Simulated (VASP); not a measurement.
# Mn (Fm-3m) in VASP: further runs

Runs on Mn. Level: revPBE. Tasks: single point.

All numbers are computed with VASP 6.6.1; they aren't measurements. Logs are shortened: lines on timing, memory, paths and dates and some standing lists are left out, and cuts for length are marked.

**1. The cell of the first run**

It takes space group Fm-3m (No. 225, cubic). Conventional cell: a = 3.473 Å, b = 3.473 Å, c = 3.473 Å, α = 90.00°, β = 90.00°, γ = 90.00°. Within 3.2 Å of Mn (site symmetry m-3m) lie 12 Mn at 2.46 Å.

**2. Single point, revPBE (volume scaled by 0.96)**

File INCAR:

```
SYSTEM = Mn
ALGO = Normal
EDIFF = 1E-7
ENCUT = 520
GGA = RE
ISIF = 2
ISMEAR = -1
LASPH = .True.
LCHARG = .False.
LREAL = .False.
LWAVE = .False.
NBANDS = 12
NELM = 80
PREC = Accurate
SIGMA = 0.1
```

File KPOINTS:

```
k-points
0
Gamma
  17 17 17
  0 0 0
```

File POSCAR:

```
Mn
1.0
    0.0000000000      1.7366765992      1.7366765992
    1.7366765992      0.0000000000      1.7366765992
    1.7366765992      1.7366765992      0.0000000000
Mn
1
Direct
    0.0000000000      0.0000000000      0.0000000000
```

Potentials or basis: VASP PAW PBE potentials, release 64 (Mn_pv).

Launch:

```console
> cat potpaw_PBE.64/Mn_pv/POTCAR > POTCAR
> mpirun -np 1 vasp_std > vasp.out
```

OUTCAR:

```text
SYSTEM = Mn
   EDIFF = 1E-7
   ENCUT = 520
   GGA = RE
   ISIF = 2
   ISMEAR = -1
   LASPH = .True.
   LREAL = .False.
   NELM = 80
   PREC = Accurate

 ion  position               nearest neighbor table
   1  0.000  0.000  0.000-

  LATTYP: Found a face centered cubic cell.
 ALAT       =     3.4733531984

  Lattice vectors:

 A1 = (   0.0000000000,   1.7366765992,   1.7366765992)
 A2 = (   1.7366765992,   0.0000000000,   1.7366765992)
 A3 = (   1.7366765992,   1.7366765992,   0.0000000000)

Analysis of symmetry for initial positions (statically):
=====================================================================
 Subroutine PRICEL returns:
 Original cell was already a primitive cell.

 Routine SETGRP: Setting up the symmetry group for a
 face centered cubic supercell.

 Subroutine GETGRP returns: Found 48 space group operations
 (whereof 48 operations were pure point group operations)
 out of a pool of 48 trial point group operations.

The static configuration has the point symmetry O_h .

Analysis of symmetry for dynamics (positions and initial velocities):
=====================================================================
 Subroutine PRICEL returns:
 Original cell was already a primitive cell.

 Routine SETGRP: Setting up the symmetry group for a
 face centered cubic supercell.

 Subroutine GETGRP returns: Found 48 space group operations
 (whereof 48 operations were pure point group operations)
 out of a pool of 48 trial point group operations.

The dynamic configuration has the point symmetry O_h .

 Subroutine INISYM returns: Found 48 space group operations
 (whereof 48 operations are pure point group operations),
 and found     1 'primitive' translations

----------------------------------------------------------------------------------------

                                     Primitive cell

  volume of cell :      10.4758

  direct lattice vectors                    reciprocal lattice vectors
     0.000000000  1.736676599  1.736676599    -0.287906223  0.287906223  0.287906223
     1.736676599  0.000000000  1.736676599     0.287906223 -0.287906223  0.287906223
     1.736676599  1.736676599  0.000000000     0.287906223  0.287906223 -0.287906223

  length of vectors
     2.456031600  2.456031600  2.456031600     0.498668206  0.498668206  0.498668206

  position of ions in fractional coordinates (direct lattice)
     0.000000000  0.000000000  0.000000000

  ion indices of the primitive-cell ions
   primitive index   ion index
                 1           1

----------------------------------------------------------------------------------------

 KPOINTS: k-points

Automatic generation of k-mesh.
 Grid dimensions read from file:
 generate k-points for:   17   17   17

 Generating k-lattice:

  Cartesian coordinates                     Fractional coordinates (reciprocal lattice)
    -0.016935660  0.016935660  0.016935660     0.058823529  0.000000000  0.000000000
     0.016935660 -0.016935660  0.016935660     0.000000000  0.058823529  0.000000000
     0.016935660  0.016935660 -0.016935660     0.000000000  0.000000000  0.058823529

  Length of vectors
     0.029333424  0.029333424  0.029333424

  Shift w.r.t. Gamma in fractional coordinates (k-lattice)
     0.000000000  0.000000000  0.000000000

 Subroutine IBZKPT returns following result:
 ===========================================

 Found    165 irreducible k-points:

 Following reciprocal coordinates:
            Coordinates               Weight
  0.000000  0.000000  0.000000      1.000000
  0.058824  0.000000  0.000000      8.000000
  0.117647  0.000000  0.000000      8.000000
  0.176471  0.000000  0.000000      8.000000
  0.235294  0.000000  0.000000      8.000000
  0.294118  0.000000  0.000000      8.000000
[... 16 lines left out ...]
 -0.176471  0.058824  0.000000     24.000000
 -0.117647  0.058824  0.000000     24.000000
 [... further k-points ...]
   k-points           NKPTS =    165   k-points in BZ     NKDIM =    165   number of bands    NBANDS=     12
   number of dos      NEDOS =    301   number of ions     NIONS =      1
   total plane-waves  NPLWV =   5832
   dimension x,y,z NGX =    18 NGY =   18 NGZ =   18
   dimension x,y,z NGXF=    36 NGYF=   36 NGZF=   36
   ions per type =               1
   NGX,Y,Z   is equivalent  to a cutoff of  12.18, 12.18, 12.18 a.u.
   NGXF,Y,Z  is equivalent  to a cutoff of  24.37, 24.37, 24.37 a.u.
 SYSTEM =  Mn
   PREC   = accura    normal or accurate (medium, high low for compatibility)
   ISTART =      0    job   : 0-new  1-cont  2-samecut
   ICHARG =      2    charge: 1-file 2-atom 10-const
   ISPIN  =      1    spin polarized calculation?
   LNONCOLLINEAR =      F non collinear calculations
   LSORBIT =      F    spin-orbit coupling
   LASPH  =      T    aspherical Exc in radial PAW
   ENCUT  =  520.0 eV  38.22 Ry    6.18 a.u.   4.57  4.57  4.57*2*pi/ulx,y,z
   NELM   =     80;   NELMIN=  2; NELMDL= -5     # of ELM steps
   EDIFF  = 0.1E-06   stopping-criterion for ELM
   LREAL  =      F    real-space projection
   EDIFFG = 0.1E-05   stopping-criterion for IOM
   NSW    =      0    number of steps for IOM
   IBRION =     -1    ionic relax: 0-MD 1-quasi-New 2-CG
   NFREE  =      0    steps in history (QN), initial steepest desc. (CG)
   ISIF   =      2    stress and relaxation
   ISYM   =      2    0-nonsym 1-usesym 2-fastsym
   POTIM  = 0.5000    time-step for ionic-motion
   TEBEG  =    0.0;   TEEND  =   0.0 temperature during run
   PSTRESS=    0.0 pullay stress
   NELECT =      13.0000    total number of electrons
   NUPDOWN=      -1.0000    fix difference up-down
   EMIN   =  10.00;   EMAX   =-10.00  energy-range for DOS
   EFERMI =   0.00;   METHOD = LEGACY
   ISMEAR =    -1;   SIGMA  =   0.10  broadening in eV -4-tet -1-fermi 0-gaus
   EFERMI_NEDOS =   21; number of points for ismear=-14 and -15
   IALGO  =     38    algorithm
   IMIX   =      4    mixing-type and parameters
     AMIX     =   0.40;   BMIX     =  1.00
     AMIX_MAG =   1.60;   BMIX_MAG =  1.00
  volume/ion in A,a.u.               =      10.48        70.69
  Fermi-wavevector in a.u.,A,eV,Ry     =   1.759248  3.324496 42.109386  3.094953
  Thomas-Fermi vector in A             =   2.828247
   LORBIT       =      0    0 simple, 1 ext, 2 COOP (PROOUT), +10 PAW based schemes
   GGA     = RE    functional components
   LHFCALC =     F    Hartree Fock is set to
   AEXX    =    0.0000 exact exchange contribution
   IVDW    =     0    specifies the selected vdW correction
   LEPSILON=     F    determine dielectric tensor
   LRPA    =     F    only Hartree local field effects (RPA)
 non-spin polarized calculation
  energy-cutoff  :      520.00
  volume of cell :       10.48
 maximum number of plane-waves:       296
   NGX =  9   NGY =  9   NGZ =  9

 number of electron      13.0000012 magnetization

 Free energy of the ion-electron system (eV)
  ---------------------------------------------------
  ext. energy  EPLUGINS =         0.00000000
  ---------------------------------------------------
  free energy    TOTEN  =        -8.49397734 eV

  energy without entropy =       -8.44571690  energy(sigma->0) =       -8.46984712

 E-fermi :  10.9488     XC(G=0): -14.0881

 val. band max:       10.9462240404   @ k =  -0.2941   0.2941   0.1176
 cond. band min:      10.9617197482   @ k =   0.4706   0.2353   0.0000
 fundamental gap:      0.0154957078
 Fermi energy:        10.9488004564

 k-point     1 :       0.0000    0.0000    0.0000
  band No.  band energies     occupation
      1     -36.7343      2.00000
      2     -36.7343      2.00000
      3     -36.7343      2.00000
      4       2.5251      2.00000
      5       9.7637      1.99999
      6       9.7637      1.99999
      7       9.7637      1.99999
      8      11.5201      0.00659
      9      11.5201      0.00659
     10      32.4994      0.00000
     11      38.5136      0.00000
     12      38.5136      0.00000

 k-point     2 :       0.0588    0.0000    0.0000
  band No.  band energies     occupation
      1     -36.7629      2.00000
      2     -36.7379      2.00000
      3     -36.7379      2.00000
      4       2.6752      2.00000
      5       9.6984      1.99999
      6       9.8114      1.99998
      7       9.8114      1.99998
      8      11.4946      0.00849
      9      11.4946      0.00849
     10      32.5134      0.00000
     11      37.1137      0.00000
     12      38.5373      0.00000

 k-point     3 :       0.1176    0.0000    0.0000
  band No.  band energies     occupation
      1     -36.8446      2.00000
      2     -36.7483      2.00000
      3     -36.7483      2.00000
      4       3.1124      2.00000
      5       9.5251      2.00000
      6       9.9326      1.99992
      7       9.9326      1.99992
      8      11.4420      0.01432
      9      11.4420      0.01432
     10      32.2511      0.00000
     11      34.9650      0.00000
     12      38.5945      0.00000
[... 286 lines left out ...]
 k-point    23 :      -0.1765    0.0588    0.0000
  band No.  band energies     occupation
      1     -37.0214      2.00000
      2     -36.7970      2.00000
      3     -36.7622      2.00000
      4       4.1807      2.00000
      5       9.1698      2.00000
      6      10.0858      1.99964
      7      10.1485      1.99933
      8      11.2241      0.11989
      9      11.7149      0.00094
     10      30.0376      0.00000
     11      33.2131      0.00000
     12      37.5381      0.00000

 k-point    24 :      -0.1176    0.0588    0.0000
  band No.  band energies     occupation
      1     -36.8940      2.00000
      2     -36.7749      2.00000
      3     -36.7476      2.00000
      4       3.4410      2.00000
      5       9.3804      2.00000
      6      10.0235      1.99981
      7      10.0283      1.99980
      8      11.2568      0.08786
      9      11.5791      0.00365
     10      31.9717      0.00000
     11      34.0041      0.00000
     12      37.5697      0.00000

 [... further k-points ...]

------------------------ aborting loop because EDIFF is reached ----------------------------------------

  FORCE on cell =-STRESS in cart. coord.  units (eV):
  Direction    XX          YY          ZZ          XY          YZ          ZX
  --------------------------------------------------------------------------------------
  -------------------------------------------------------------------------------------
  Total        0.7875596      0.7875596      0.7875596      0.0000000      0.0000000      0.0000000
  in kB      120.4501047    120.4501047    120.4501047      0.0000000      0.0000000      0.0000000
  external PRESSURE =     120.4501047 kB  Pullay stress =       0.0000000 kB

 VOLUME and BASIS-vectors are now :
 -----------------------------------------------------------------------------
  energy-cutoff  :      520.00
  volume of cell :       10.48
      direct lattice vectors                 reciprocal lattice vectors
     0.000000000  1.736676599  1.736676599    -0.287906223  0.287906223  0.287906223
     1.736676599  0.000000000  1.736676599     0.287906223 -0.287906223  0.287906223
     1.736676599  1.736676599  0.000000000     0.287906223  0.287906223 -0.287906223

 POSITION                                       TOTAL-FORCE (eV/Angst)
 -----------------------------------------------------------------------------------
      0.00000      0.00000      0.00000         0.000000      0.000000      0.000000
 -----------------------------------------------------------------------------------
    total drift:                                0.000000     -0.000000      0.000000

  FREE ENERGIE OF THE ION-ELECTRON SYSTEM (eV)
  ---------------------------------------------------
  free  energy   TOTEN  =        -8.4939773372 eV

  energy  without entropy=       -8.4457169031  energy(sigma->0) =       -8.46984712
```

Wall time 27 s (1 thread of Intel Xeon Platinum 8175M at 2.50GHz (Skylake/Cascade Lake), shared host); peak memory 0.13 GiB.

Results:

| Item | Value |
| --- | --- |
| Free energy | -8.4940 eV |
| Pressure | 12.0 GPa |

Caveat: the PAW data sets were made with another functional, which shifts forces and pressure a little; the run has no spin polarisation. Spin polarisation is off, so any magnetic state and its effect on volume and gap are missing.

(Part 1 of 2 ends here.)
